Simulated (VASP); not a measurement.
Dy3GaS2:

```
Dy Ga S
1.0
     4.72313    0.00000    0.00000
    -2.36157    4.09035    0.00000
     0.00000    0.00000    7.44105
Dy Ga S
3 1 2
Direct
  0.00000 0.00000 0.35387
  0.00000 0.00000 0.64613
  0.00000 0.00000 0.00000
  0.33333 0.66667 0.50000
  0.33333 0.66667 0.77589
  0.33333 0.66667 0.22411
```

The cell was generated, and may not be a known phase.

* Program: VASP 6.6.1
* Task: relaxation of cell and atoms
* Functional: PBE
* Potentials or basis: VASP PAW PBE potentials, release 64 (Dy_3, Ga_d, S), 4f in core
* Cutoff: 500 eV
* k mesh: 4 × 4 × 2
* Occupations: gaussian, width 0.2 eV
* Spin: no spin polarisation

At the start: pressure 16.7 GPa; volume 23.96 Å³/atom.

Problem. How do energy, volume and symmetry change on relaxing?

Solution. Over 18 steps the energy falls by 1825.8 meV/atom and the volume is 22.93 Å³/atom (-4.3 %); space group P-6m2 (No. 187, to 0.1 Å) before and after.

Step by step:
```tsv
step	energy change (eV)	largest force (eV/Å)	pressure (GPa)	volume (Å³)
1	0.0000	9.2049	16.74	143.76
2	-6.4971	1.3063	-6.83	191.35
3	-6.7140	2.5674	-3.16	170.66
4	-6.6556	1.8825	-5.54	182.93
5	-6.7549	2.3080	-4.56	176.87
6	-8.1033	1.5073	-3.53	159.99
7	-9.7666	2.7197	9.00	128.03
8	-10.2561	1.4191	5.59	129.24
9	-10.2561	1.3818	5.53	129.27
10	-10.4978	1.2535	1.95	134.48
11	-10.6045	1.0525	-3.23	144.52
12	-10.6159	1.0966	-2.15	142.09
13	-10.7150	1.0106	-1.62	140.87
14	-10.8802	0.5592	0.48	137.23
15	-10.8842	0.3998	1.10	136.36
16	-10.9459	0.0585	0.11	137.62
17	-10.9478	0.1560	-0.07	137.89
18	-10.9548	0.0613	-0.09	137.60
```

Final structure:
```
Dy Ga S
1.0
     3.74827    0.00000    0.00000
    -1.87413    3.24610    0.00000
     0.00000    0.00000   11.30902
Dy Ga S
3 1 2
Direct
  0.00000 0.00000 0.31915
  0.00000 0.00000 0.68085
  0.00000 0.00000 0.00000
  0.33333 0.66667 0.50000
  0.33333 0.66667 0.84466
  0.33333 0.66667 0.15534
```

Caveat: the k points lie up to 0.48 Å⁻¹ apart in the final cell, too coarse for converged energies and pressures of a metal; a cell axis changed by over 15 % at a fixed basis, so the end point is rough; the run has no spin polarisation; the relaxation stopped at a loose force limit of 0.08 eV/Å, so its end isn't a converged minimum.

The PBE cell relaxation behind this (6 atoms in its input) took 6.6 min of wall time on one MPI rank of AMD EPYC 9R45 (Zen 5). The command was `mpirun -np 1 vasp_std > vasp.out`. The host was shared, so the time is rough.
